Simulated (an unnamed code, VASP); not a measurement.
Two plane-wave programs on MgO

POSCAR

```
MgO
1.0
    0.0000000000      2.1085000000      2.1085000000
    2.1085000000      0.0000000000      2.1085000000
    2.1085000000      2.1085000000      0.0000000000
Mg O
1 1
Direct
    0.0000000000      0.0000000000      0.0000000000
    0.5000000000      0.5000000000      0.5000000000
```

File INCAR.step1:

```
SYSTEM = MgO
ALGO = Normal
EDIFF = 1E-5
ENCUT = 920
GGA = PE
GGA_COMPAT = .False.
ISMEAR = 0
LASPH = .True.
LCHARG = .False.
LREAL = .False.
LWAVE = .True.
NBANDS = 15
NELM = 120
PREC = Accurate
SIGMA = 0.02
```

File INCAR.step2:

```
SYSTEM = MgO
ALGO = Normal
EDIFF = 1E-6
ENCUT = 920
GGA_COMPAT = .False.
ISIF = 2
ISMEAR = 0
ISTART = 1
LASPH = .True.
LCHARG = .True.
LELF = .True.
LMIXTAU = .True.
LREAL = .False.
LVHAR = .True.
LWAVE = .False.
METAGGA = R2SCAN
NBANDS = 15
NELM = 120
PREC = Accurate
SIGMA = 0.02
```

KPOINTS

```
k-points
0
Gamma
  10 10 10
  0 0 0
```

Input for the unnamed code:

```yaml
crystal:
  lattice:
    - [0.0, 2.1085, 2.1085]
    - [2.1085, 0.0, 2.1085]
    - [2.1085, 2.1085, 0.0]
  atoms:
    - { symbol: Mg, position: [0.0, 0.0, 0.0] }
    - { symbol: O, position: [0.5, 0.5, 0.5] }
basis:
  ecutwfc: 500
kpoints:
  mp_grid: { grid: [10, 10, 10] }
hamiltonian:
  xc: r2scan
scf:
  occupations: { method: gaussian, width: 0.02 }
output:
  forces: true
  stress: true
  eigenvalues: true
  populations: true
  write_density: true
  write_potential: true
  elf: true
  volumetric_format: npy
```

Alike in both runs: task single point; functional r2SCAN; k mesh 10 × 10 × 10; occupations gaussian, width 0.02 eV; no spin polarisation.

|  | VASP | unnamed code |
| --- | --- | --- |
| version | VASP 6.6.1 | unnamed code |
| potentials or method | VASP PAW PBE potentials, release 64 (Mg_sv, O) | scalar-relativistic, plane waves, PAW |
| plane-wave cutoff (eV) | 920 | 500 |
| valence electrons in the cell | 16 | 16 |

|  | VASP | unnamed code | unnamed code less VASP |
| --- | --- | --- | --- |
| gap on the k mesh at the Fermi level (eV) | 5.61 | 5.59 | -0.017 |
| least direct gap on the mesh (eV) | 5.61 | 5.59 | -0.017 |
| pressure (GPa) | -1.0 | -1.5 | -0.48 |

VASP's potentials were made for PBE, not for r2SCAN. The functional is the same, so the differences come from potentials, cutoffs and numerics.

Time and hardware:

|  | unnamed code | VASP |
| --- | --- | --- |
| wall time | 4.1 s | not given |
| run on | 1 thread | 1 core |
| processor | Arm Neoverse N1 | Intel Xeon 6975P-C (Granite Rapids) |
| launch command | `dft run input.yaml --threads 1 --pin off --max-ram 2560MiB --backend cpu --events-out ev --progress --plain --runs-dir out` | `mpirun -np 1 vasp_std > vasp.out` |

Each run was timed once on a host shared with other jobs, which can slow it. A time includes anything else that the run computed. The unnamed code was a development build. These times show the scale of the cost.
